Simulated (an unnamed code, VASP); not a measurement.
Au: VASP beside the unnamed code

The input INCAR:

```
SYSTEM = Au
  PREC = Accurate
  ENCUT = 500
  EDIFF = 1E-6
  ISMEAR = -1
  SIGMA = 0.03
  LREAL = .FALSE.
  LASPH = .TRUE.
  NELM = 120
  ALGO = Normal
  ISIF = 2
  LWAVE = .FALSE.
  LCHARG = .FALSE.
  GGA = PE
  NBANDS = 18
  GGA_COMPAT = .FALSE.
```

The input KPOINTS:

```
regular mesh
0
G
  14 14 8
  0 0 0
```

POSCAR

```
Au
1.0
    2.8999984104      0.0000000000      0.0000000000
   -1.4499992052      2.5114722944      0.0000000000
    0.0000000000      0.0000000000      4.7336000000
Au
2
Direct
    0.3333333333      0.6666666667      0.7500000000
    0.6666666667      0.3333333333      0.2500000000
```

Input for the unnamed code:

```yaml
crystal:
  lattice:
    - [2.8999984104, 0.0, 0.0]
    - [-1.4499992052, 2.5114722944, 0.0]
    - [0.0, 0.0, 4.7336]
  atoms:
    - { symbol: Au, position: [0.3333333333, 0.6666666667, 0.75] }
    - { symbol: Au, position: [0.6666666667, 0.3333333333, 0.25] }
kpoints:
  mp_grid: { grid: [14, 14, 8] }
  band_path:
    path:
      - [0.0, 0.0, 0.0]
      - [0.5, 0.0, 0.0]
      - [0.3333333333, 0.3333333333, 0.0]
      - [0.0, 0.0, 0.0]
      - [0.0, 0.0, 0.5]
      - [0.5, 0.0, 0.5]
      - [0.3333333333, 0.3333333333, 0.5]
      - [0.0, 0.0, 0.5]
      - [0.5, 0.0, 0.5]
    npoints: 5
scf:
  occupations: { method: fermi_dirac, width: 0.03 }
hamiltonian:
  xc: pbe
  pseudopotentials: { kind: all_electron, lapw: { basis_error: 0.0005 } }
output:
  forces: true
  stress: true
  eigenvalues: true
```

Change from the starting cell: zz strain of -3 %.

Alike in both runs: task single point; functional PBE; k mesh 14 × 14 × 8; occupations fermi-dirac, width 0.03 eV; no spin polarisation.

```csv
,VASP,unnamed code
version,VASP 6.6.1,unnamed code
potentials or method,"VASP PAW PBE potentials, release 64 (Au), cutoff 500 eV","all-electron LAPW, scalar-relativistic"
```

```csv
,VASP,unnamed code,unnamed code less VASP
pressure (GPa),6.6,6.8,+0.22
"traceless stress, the component that is largest in VASP (GPa)",1.33,1.38,+0.051
```

The unnamed code ran all-electron here, and VASP with PAW potentials.

Neither program's run includes spin-orbit coupling.

Cost of the runs:

- unnamed code: 103 s of wall time on 1 thread of an Intel Xeon Platinum 8175M (Skylake/Cascade Lake), started by `dft run input.yaml --threads 1 --pin off --max-ram 3072MiB --backend cpu --events-out ev --progress --plain --runs-dir out`.

Each run was timed once on a shared host, so it is rough. A run may also have computed things that aren't shown. The unnamed code was a development build.
